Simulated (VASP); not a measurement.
A run of VASP 6.6.1:

File POSCAR:

```
NbH2
1.0
    0.0000000000      2.2815000000      2.2815000000
    2.2815000000      0.0000000000      2.2815000000
    2.2815000000      2.2815000000      0.0000000000
Nb H
1 2
Direct
    0.0375000000     -0.0125000000     -0.0125000000
    0.2125000000      0.2625000000      0.2625000000
    0.7500000000      0.7500000000      0.7500000000
```

The input INCAR.step1:

```
PREC = Accurate ; ENCUT = 440
ISMEAR = 1 ; SIGMA = 0.001
LREAL = F ; LASPH = T
NELM = 120 ; NBANDS = 14
GGA = PE ; ALGO = Normal
EDIFF = 1E-5 ; LWAVE = T
LCHARG = F ; GGA_COMPAT = F
```

The input INCAR.step2:

```
PREC = Accurate ; ENCUT = 440
EDIFF = 1E-8 ; ISMEAR = 1
SIGMA = 0.001 ; LREAL = F
LASPH = T ; NELM = 120
ALGO = Normal ; ISIF = 2
LWAVE = F ; LCHARG = F
METAGGA = R2SCAN ; LMIXTAU = T
LEFG = T ; NBANDS = 14
ISTART = 1 ; GGA_COMPAT = F
```

File KPOINTS:

```
regular mesh
0
Gamma
  11 11 11
```

Potentials or basis: VASP PAW PBE potentials, release 64 (Nb_sv, H).

Command:

```console
$ cat potpaw_PBE.64/Nb_sv/POTCAR potpaw_PBE.64/H/POTCAR > POTCAR
$ cp INCAR.step1 INCAR
$ mpirun -np 1 vasp_std > vasp.out
$ cp INCAR.step2 INCAR
$ mpirun -np 1 vasp_std > vasp.out
```

Hardware: 1 thread of Intel(R) Xeon(R) 6975P-C (Granite Rapids), on a shared host.

**Question.** How long does it take, and how much memory?

**Answer.** Wall time 73 s on 1 thread of Intel(R) Xeon(R) 6975P-C (Granite Rapids) (shared host), peak memory 0.17 GiB. Counts: k points 146.
